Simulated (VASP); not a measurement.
# AsP in VASP: single point with r2SCAN

Aim: the single point of AsP with r2SCAN.

All numbers are computed with VASP 6.6.1; they aren't measurements. Logs are shortened: lines on timing, memory, paths and dates and some standing lists are left out, and cuts for length are marked.

### Step 1. The cell of the first run

The cell holds a slab with vacuum, 4 atoms: a = 3.466 Å, b = 4.729 Å, c = 18.309 Å, α = 90.00°, β = 90.00°, γ = 90.00°.

### Step 2. Single point, r2SCAN

The input, POSCAR:

```
AsP
1.0
    3.4659106833      0.0000000000      0.0000000000
    0.0000000000      4.7285275434      0.0000000000
    0.0000000000      0.0000000000     18.3088000000
P As
2 2
Direct
    0.0000000000      0.0830532794      0.5588074498
    0.5000000000      0.5830532794      0.4411925502
    0.5000000000      0.4169467206      0.5630505481
    0.0000000000      0.9169467206      0.4369494519
```

The input, INCAR.step1:

```
SYSTEM = AsP
  ALGO = Normal
  DIPOL = 0.5 0.5 0.500
  EDIFF = 1E-5
  EFIELD = -0.2
  ENCUT = 440
  GGA = PE
  GGA_COMPAT = .FALSE.
  IDIPOL = 3
  ISMEAR = -1
  LASPH = .TRUE.
  LCHARG = .FALSE.
  LDIPOL = .TRUE.
  LREAL = .FALSE.
  LWAVE = .TRUE.
  NBANDS = 18
  NELM = 120
  NELMDL = -8
  PREC = Accurate
  SIGMA = 0.03
```

The input, INCAR.step2:

```
SYSTEM = AsP
  ALGO = Normal
  DIPOL = 0.5 0.5 0.500
  EDIFF = 1E-6
  EFIELD = -0.2
  ENCUT = 440
  GGA_COMPAT = .FALSE.
  IDIPOL = 3
  ISIF = 2
  ISMEAR = -1
  ISTART = 1
  LASPH = .TRUE.
  LCHARG = .FALSE.
  LDIPOL = .TRUE.
  LMIXTAU = .TRUE.
  LREAL = .FALSE.
  LWAVE = .FALSE.
  METAGGA = R2SCAN
  NBANDS = 18
  NELM = 120
  PREC = Accurate
  SIGMA = 0.03
```

The input, KPOINTS:

```
k-points
0
G
  14 10 1
  0 0 0
```

Potentials or basis: VASP PAW PBE potentials, release 64 (P, As).

Run with:

```
$ cat potpaw_PBE.64/P/POTCAR potpaw_PBE.64/As/POTCAR > POTCAR
$ cp INCAR.step1 INCAR
$ mpirun -np 1 vasp_std > vasp.out
$ cp INCAR.step2 INCAR
$ mpirun -np 1 vasp_std > vasp.out
```

OUTCAR:

```text
SYSTEM = AsP
   EDIFF = 1E-6
   ENCUT = 440
   ISIF = 2
   ISMEAR = -1
   ISTART = 1
   LASPH = .TRUE.
   LREAL = .FALSE.
   METAGGA = R2SCAN
   NELM = 120
   PREC = Accurate

 ion  position               nearest neighbor table
   1  0.000  0.083  0.559-   3 2.35   3 2.35   4 2.37
   2  0.500  0.583  0.441-   4 2.35   4 2.35   3 2.37
   3  0.500  0.417  0.563-   1 2.35   1 2.35   2 2.37
   4  0.000  0.917  0.437-   2 2.35   2 2.35   1 2.37

  LATTYP: Found a simple orthorhombic cell.
 ALAT       =     3.4659106833
 B/A-ratio  =     1.3642958447
 C/A-ratio  =     5.2825365894

  Lattice vectors:

 A1 = (   3.4659106833,   0.0000000000,   0.0000000000)
 A2 = (   0.0000000000,   4.7285275434,   0.0000000000)
 A3 = (   0.0000000000,   0.0000000000,  18.3088000000)

Analysis of symmetry for initial positions (statically):
=====================================================================
 Subroutine PRICEL returns:
 Original cell was already a primitive cell.

 Routine SETGRP: Setting up the symmetry group for a
 simple orthorhombic supercell.

 Subroutine GETGRP returns: Found  4 space group operations
 (whereof  2 operations were pure point group operations)
 out of a pool of  8 trial point group operations.

The static configuration has the point symmetry C_1h.
 The point group associated with its full space group is C_2v.

Analysis of symmetry for dynamics (positions and initial velocities):
=====================================================================
 An external electric field (EFIELD) may reduce the allowed symmetry operations
 Subroutine PRICEL returns:
 Original cell was already a primitive cell.

 Routine SETGRP: Setting up the symmetry group for a
 simple orthorhombic supercell.

 Subroutine GETGRP returns: Found  2 space group operations
 (whereof  2 operations were pure point group operations)
 out of a pool of  8 trial point group operations.

The dynamic configuration has the point symmetry C_1h.

 Subroutine INISYM returns: Found  2 space group operations
 (whereof  2 operations are pure point group operations),
 and found     1 'primitive' translations

----------------------------------------------------------------------------------------

                                     Primitive cell

  volume of cell :     300.0566

  direct lattice vectors                    reciprocal lattice vectors
     3.465910683  0.000000000  0.000000000     0.288524458  0.000000000  0.000000000
[... 96 lines left out ...]
   ISIF   =      2    stress and relaxation
   ISYM   =      2    0-nonsym 1-usesym 2-fastsym
   POTIM  = 0.5000    time-step for ionic-motion
   TEBEG  =    0.0;   TEEND  =   0.0 temperature during run
   PSTRESS=    0.0 pullay stress
   NELECT =      20.0000    total number of electrons
   NUPDOWN=      -1.0000    fix difference up-down
   EMIN   =  10.00;   EMAX   =-10.00  energy-range for DOS
   EFERMI =   0.00;   METHOD = LEGACY
   ISMEAR =    -1;   SIGMA  =   0.03  broadening in eV -4-tet -1-fermi 0-gaus
   EFERMI_NEDOS =   21; number of points for ismear=-14 and -15
   IALGO  =     38    algorithm
   IMIX   =      4    mixing-type and parameters
     AMIX     =   0.40;   BMIX     =  1.00
     AMIX_MAG =   1.60;   BMIX_MAG =  1.00
  volume/ion in A,a.u.               =      75.01       506.22
  Fermi-wavevector in a.u.,A,eV,Ry     =   0.663769  1.254342  5.994585  0.440590
  Thomas-Fermi vector in A             =   1.737251
   LORBIT       =      0    0 simple, 1 ext, 2 COOP (PROOUT), +10 PAW based schemes
   METAGGA = R2SCAN    functional components
   LHFCALC =     F    Hartree Fock is set to
   AEXX    =    0.0000 exact exchange contribution
   IVDW    =     0    specifies the selected vdW correction
   LEPSILON=     F    determine dielectric tensor
   LRPA    =     F    only Hartree local field effects (RPA)
 non-spin polarized calculation
  energy-cutoff  :      440.00
  volume of cell :      300.06
 maximum number of plane-waves:      6338
 NGX is ok and might be reduce to    24
   NGX = 11   NGY = 17   NGZ = 63

 number of electron      20.0000001 magnetization

 dipolmoment           0.000000      0.000000     -0.085226 electrons x Angstroem

 Free energy of the ion-electron system (eV)
  ---------------------------------------------------
  ext. energy  EPLUGINS =         0.00000000
  ---------------------------------------------------
  free energy    TOTEN  =       -47.01740913 eV

  energy without entropy =      -47.01740913  energy(sigma->0) =      -47.01740913

 E-fermi :  -1.7230     XC(G=0):  -3.3398

 val. band max:       -2.2865151410   @ k =   0.0000   0.0000   0.0000
 cond. band min:      -1.1711040771   @ k =   0.0000   0.0000   0.0000
 fundamental gap:      1.1154110639
 Fermi energy:        -1.7229703882

 k-point     1 :       0.0000    0.0000    0.0000
  band No.  band energies     occupation
      1     -17.4406      2.00000
      2     -15.0711      2.00000
      3     -11.7871      2.00000
      4      -7.8597      2.00000
      5      -7.5200      2.00000
      6      -6.4715      2.00000
[... 481 lines left out ...]
      5      -7.0447      2.00000
      6      -7.0444      2.00000
[... 10 lines left out ...]
     17       4.5687      0.00000
     18       4.6024      0.00000

 [... further k-points ...]

------------------------ aborting loop because EDIFF is reached ----------------------------------------

 vacuum level on the upper side and lower side of the slab       (xc-potential included)         1.199        -1.439

  FORCE on cell =-STRESS in cart. coord.  units (eV):
  Direction    XX          YY          ZZ          XY          YZ          ZX
  --------------------------------------------------------------------------------------
  -------------------------------------------------------------------------------------
  Total       -0.0968753     -0.0592802     -0.0396483      0.0000000      0.0007154      0.0000000
  in kB       -0.5172738     -0.3165318     -0.2117055      0.0000000      0.0038201      0.0000000
  external PRESSURE =      -0.3485037 kB  Pullay stress =       0.0000000 kB

 VOLUME and BASIS-vectors are now :
 -----------------------------------------------------------------------------
  energy-cutoff  :      440.00
  volume of cell :      300.06
      direct lattice vectors                 reciprocal lattice vectors
     3.465910683  0.000000000  0.000000000     0.288524458  0.000000000  0.000000000
     0.000000000  4.728527543  0.000000000     0.000000000  0.211482325  0.000000000
     0.000000000  0.000000000 18.308800000     0.000000000  0.000000000  0.054618544

 POSITION                                       TOTAL-FORCE (eV/Angst)
 -----------------------------------------------------------------------------------
      0.00000      0.39272     10.23109         0.000000      0.002604     -0.012280
      1.73296      2.75698      8.07771         0.000000      0.013602     -0.006834
      1.73296      1.97154     10.30878         0.000000     -0.002662      0.011153
      0.00000      4.33581      8.00002         0.000000     -0.013543      0.007961
 -----------------------------------------------------------------------------------
    total drift:                                0.000000     -0.000547      0.000107

  FREE ENERGIE OF THE ION-ELECTRON SYSTEM (eV)
  ---------------------------------------------------
  free  energy   TOTEN  =       -47.0174091317 eV

  energy  without entropy=      -47.0174091315  energy(sigma->0) =      -47.01740913

 vacuum level on the upper side and lower side of the slab         4.005         1.396
```

OSZICAR.step1:

```text
N       E                     dE             d eps       ncg     rms          rms(c)
DAV:   1     0.112877621468E+03    0.11288E+03   -0.57778E+03  1728   0.689E+02
DAV:   2    -0.637653438916E+01   -0.11925E+03   -0.11222E+03  2450   0.135E+02
DAV:   3    -0.197232434952E+02   -0.13347E+02   -0.13261E+02  2282   0.515E+01
[... 15 lines left out ...]
DAV:  19    -0.197895105950E+02   -0.11681E-04   -0.40861E-06  1842   0.682E-03    0.224E-03
DAV:  20    -0.197895457228E+02   -0.35128E-04   -0.19297E-06  1774   0.482E-03    0.122E-03
DAV:  21    -0.197895719828E+02   -0.26260E-04   -0.87681E-07  1800   0.297E-03    0.740E-04
DAV:  22    -0.197895970324E+02   -0.25050E-04   -0.18678E-06  1684   0.353E-03    0.690E-04
DAV:  23    -0.197895997746E+02   -0.27423E-05   -0.72007E-08  1642   0.975E-04
   1 F= -.19789600E+02 E0= -.19789600E+02  d E =-.558973E-08
```

Run time: 19 min. Hardware: 1 thread of Intel Xeon 8259CL, shared host; peak memory 0.46 GiB.

What came out:

| Item | Value |
| --- | --- |
| Free energy | -47.0174 eV |
| Largest force | 0.016 eV/Å |
| Band gap on the k mesh | 1.12 eV |

Forces in eV/Å, atoms in the order of the input:
```
P    0.000  0.003 -0.012
P    0.000  0.014 -0.007
As   0.000 -0.003  0.011
As   0.000 -0.014  0.008
```

Caveat: the PAW data sets were made with another functional, which shifts forces and pressure a little.
